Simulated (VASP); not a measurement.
Wanted: the native input for a VASP 6.6.1 run.

| Quantity | Value |
| --- | --- |
| Task | single point |
| Functional | PBE |
| Potentials or basis | VASP PAW PBE potentials, release 64 (Co, O) |
| Cutoff | 600 eV |
| k mesh | 2 × 2 × 2 |
| Occupations | gaussian, width 0.05 eV |
| Spin | non-collinear spin, typed start |
| Starting moments | [[0.0, 0.0, 2.35], [0.0, 0.0, 2.35], [0.0, 0.0, 0.0], [0.0, 0.0, 0.0]] μB |
| Dipole correction | no |
| Further INCAR settings | ALGO = Normal; EDIFF = 1e-06; NBANDS = 44 |

The structure of CoO lies in POSCAR:

```
CoO
1.0
    4.2600000000      2.1300000000      2.1300000000
    2.1300000000      4.2600000000      2.1300000000
    2.1300000000      2.1300000000      4.2600000000
Co O
2 2
Direct
    0.0000000000      0.0000000000      0.0000000000
    0.5000000000      0.5000000000      0.5000000000
    0.2500000000      0.2500000000      0.2500000000
    0.7500000000      0.7500000000      0.7500000000
```

One way to write it, as run:

INCAR

```
  PREC = Accurate
  ENCUT = 600
  EDIFF = 1E-6
  ISMEAR = 0
  SIGMA = 0.05
  LREAL = False
  LASPH = True
  NELM = 200
  ALGO = Normal
  ISIF = 2
  LWAVE = False
  LCHARG = False
  LNONCOLLINEAR = True
  MAGMOM = 0 0 2.35 0 0 2.35 0 0 0 0 0 0
  LORBIT = 11
  LMAXMIX = 4
  GGA = PE
  NBANDS = 44
  GGA_COMPAT = False
```

KPOINTS

```
Automatic mesh
0
Gamma
  2 2 2
```

Potentials or basis: VASP PAW PBE potentials, release 64 (Co, O).

The run is started by

```console
$ cat potpaw_PBE.64/Co/POTCAR potpaw_PBE.64/O/POTCAR > POTCAR
$ mpirun -np 1 vasp_ncl > vasp.out
```

It gave:

The pressure is -10.7 GPa and the band gap on the k mesh is zero (bands 30 and 31 overlap by 0.64 eV). The net moment is 4.00 μB per cell and the valence electrons inside the program's atomic spheres are Co 7.86; O 4.95.

Caveat: the k points lie up to 1.22 Å⁻¹ apart, too coarse for converged energies and pressures of a metal; semilocal functionals often make such compounds metallic where correlation or magnetic order opens a gap, which also shifts bond lengths.

It took 5.5 min on 1 thread of Intel Xeon 8481C, on a shared host, peak memory 0.54 GiB.
